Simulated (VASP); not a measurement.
A run of VASP 6.6.1 is set up as follows.

File INCAR:

```
ALGO = Normal ; DIPOL = 0.5 0.5 0.500
EDIFF = 1E-7 ; ENCUT = 520
GGA = PE ; IDIPOL = 3
ISIF = 2 ; ISMEAR = -1
LASPH = T ; LCHARG = F
LDIPOL = T ; LREAL = F
LWAVE = F ; NBANDS = 36
NELM = 100 ; PREC = Accurate
SIGMA = 0.02
```

Contents of KPOINTS:

```
k-points
0
Gamma
  8 6 1
```

The input POSCAR:

```
GaP
1.0
    3.8933171696      0.0000000000      0.0000000000
    0.0000000000      5.5059819439      0.0000000000
    0.0000000000      0.0000000000     19.8933000000
Ga P
3 3
Direct
    0.2500000000      0.0887935768      0.4193597606
    0.7500000000      0.6666220410      0.5000063416
    0.2500000000      0.0887978301      0.5806352989
    0.7500000000      0.8733187776      0.3916346827
    0.2500000000      0.4091476525      0.4999952967
    0.7500000000      0.8733201220      0.6083686195
```

Potentials or basis: VASP PAW PBE potentials, release 64 (Ga_d, P).

The run is started by

```bash
$ cat potpaw_PBE.64/Ga_d/POTCAR potpaw_PBE.64/P/POTCAR > POTCAR
$ mpirun -np 1 vasp_std > vasp.out
```

Question: Predict the band gap on the k mesh.

Answer: 0.51 eV (least direct gap 0.92 eV).

Question: What does it give for the largest force?

Answer: 0.014 eV/Å.

Forces on the atoms (eV/Å):
```
Ga   0.000 -0.013 -0.005
Ga   0.000  0.006 -0.001
Ga   0.000 -0.013  0.005
P    0.000  0.008  0.006
P    0.000  0.004  0.000
P    0.000  0.009 -0.005
```

Caveat: semilocal functionals underestimate gaps, and a narrow one can read as zero.

Timing: the PBE single point behind this (6 atoms in its input) took 16 min of wall time on one MPI rank of Intel Xeon Platinum 8488C (Sapphire Rapids). The host was shared with other jobs.
